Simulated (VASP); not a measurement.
A run of VASP 6.6.1 is set up as follows.

The input INCAR:

```
PREC = Accurate
ENCUT = 600
EDIFF = 1E-6
ISMEAR = 0
SIGMA = 0.01
LREAL = Auto
LASPH = T
NELM = 120
ALGO = Normal
ISIF = 2
LWAVE = F
LCHARG = T
GGA = PE
LELF = T
LVHAR = T
NBANDS = 120
ISYM = 0
GGA_COMPAT = F
```

Contents of KPOINTS:

```
regular mesh
0
Gamma
  1 2 2
```

The input POSCAR:

```
SiO2
1.0
   10.1627852483      5.0813926208      0.0000000000
   -5.0813926242      5.0813926258      0.0000000000
    0.0000000000      0.0000000000      7.0944097500
Si O
12 24
Direct
    0.1371775300      0.5685887650      0.5000000000
    0.4705108633      0.2352554317      0.5000000000
    0.8038441967      0.9019220983      0.5000000000
    0.0000000000      0.2057662933      0.7500000000
    0.3333333333      0.8724329600      0.7500000000
    0.6666666667      0.5390996267      0.7500000000
    0.0000000000      0.7942337067      0.2500000000
    0.3333333333      0.4609003733      0.2500000000
    0.6666666667      0.1275670400      0.2500000000
    0.1961558033      0.0980779017      0.0000000000
    0.5294891367      0.7647445683      0.0000000000
    0.8628224700      0.4314112350      0.0000000000
    0.2215757500      0.5373914933      0.3253662400
    0.5549090833      0.2040581600      0.3253662400
    0.8882424167      0.8707248267      0.3253662400
    0.1117575833      0.1292751733      0.8253662400
    0.4450909167      0.7959418400      0.8253662400
    0.7784242500      0.4626085067      0.8253662400
    0.2215757500      0.6841842567      0.6746337600
    0.5549090833      0.3508509233      0.6746337600
    0.8882424167      0.0175175900      0.6746337600
    0.2844024100      0.3098375800      0.0753662400
    0.6177357433      0.9765042467      0.0753662400
    0.9510690767      0.6431709133      0.0753662400
    0.1117575833      0.9824824100      0.1746337600
    0.4450909167      0.6491490767      0.1746337600
    0.7784242500      0.3158157433      0.1746337600
    0.0489309233      0.6921018367      0.4246337600
    0.3822642567      0.3587685033      0.4246337600
    0.7155975900      0.0254351700      0.4246337600
    0.2844024100      0.9745648300      0.9246337600
    0.6177357433      0.6412314967      0.9246337600
    0.9510690767      0.3078981633      0.9246337600
    0.0489309233      0.3568290867      0.5753662400
    0.3822642567      0.0234957533      0.5753662400
    0.7155975900      0.6901624200      0.5753662400
```

Potentials or basis: VASP PAW PBE potentials, release 64 (Si, O).

Command:

```sh
$ cat potpaw_PBE.64/Si/POTCAR potpaw_PBE.64/O/POTCAR > POTCAR
$ mpirun -np 1 vasp_std > vasp.out
```

**Question.** Predict the largest force.

**Answer.** 0.023 eV/Å.

**Question.** What does it give for the band gap on the k mesh?

**Answer.** 5.51 eV.

**Question.** What does it give for the pressure?

**Answer.** -0.2 GPa.

Forces in eV/Å, atoms in the order of the input:
```
Si  -0.019 -0.013 -0.002
Si  -0.019 -0.013 -0.002
Si  -0.019 -0.013 -0.002
Si   0.016 -0.014  0.000
Si   0.016 -0.014  0.000
Si   0.016 -0.014  0.000
Si  -0.016  0.014  0.000
Si  -0.016  0.014  0.000
Si  -0.016  0.014  0.000
Si   0.019  0.012 -0.002
Si   0.019  0.013 -0.002
Si   0.019  0.012 -0.002
O    0.006 -0.001  0.014
O    0.006 -0.001  0.014
O    0.006 -0.001  0.014
O   -0.006  0.001  0.014
O   -0.006  0.001  0.014
O   -0.006  0.001  0.014
O   -0.003  0.008 -0.013
O   -0.003  0.008 -0.013
O   -0.003  0.008 -0.013
O    0.000 -0.008  0.012
O    0.000 -0.008  0.012
O    0.000 -0.008  0.012
O    0.003 -0.008 -0.013
O    0.003 -0.008 -0.013
O    0.003 -0.008 -0.013
O    0.005  0.001 -0.012
O    0.005  0.001 -0.012
O    0.005  0.001 -0.012
O   -0.005 -0.001 -0.012
O   -0.005 -0.001 -0.012
O   -0.005 -0.001 -0.012
O    0.000  0.008  0.012
O    0.000  0.008  0.012
O    0.000  0.008  0.012
```

Caveat: the k points lie up to 0.58 Å⁻¹ apart.

The PBE single point behind this (36 atoms in its input) took 11 min on one MPI rank of virtual AMD Turin. The host was shared with other jobs, which can slow a run.
